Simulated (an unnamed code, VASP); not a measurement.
## Be3Ru in VASP and in the unnamed code

```
Be Ru
1.0
    -1.58255    1.58255    3.74865
     1.58255   -1.58255    3.74865
     1.58255    1.58255   -3.74865
Be Ru
3 1
Cartesian
  -0.2000 1.5826 1.8743
  1.5826 0.0000 1.8743
  0.0000 0.0000 3.7486
  0.0000 0.0000 0.0000
```

Alike in both runs: task single point; functional LDA; k mesh 11 × 11 × 11; occupations fermi-dirac, width 0.05 eV; no spin polarisation.

|  | VASP | unnamed code |
| --- | --- | --- |
| version | VASP 6.6.1 | unnamed code |
| potentials or method | VASP PAW LDA potentials, release 64 (Be, Ru_pv), cutoff 520 eV | plane waves, PAW |
| valence electrons in the cell | 20 | 22 |

```tsv
	VASP	unnamed code	unnamed code less VASP
rms of the force components (eV/Å)	0.517	0.515	-0.0019
```

LDA's correlation is that of Perdew and Zunger in VASP and of Perdew and Wang (1992) in the unnamed code. Atom by atom the forces differ by 0.002 eV/Å (rms over components). VASP's potentials hold 20 valence electrons a cell and the unnamed code's 22, so a difference there can come from the potentials and not from the codes.
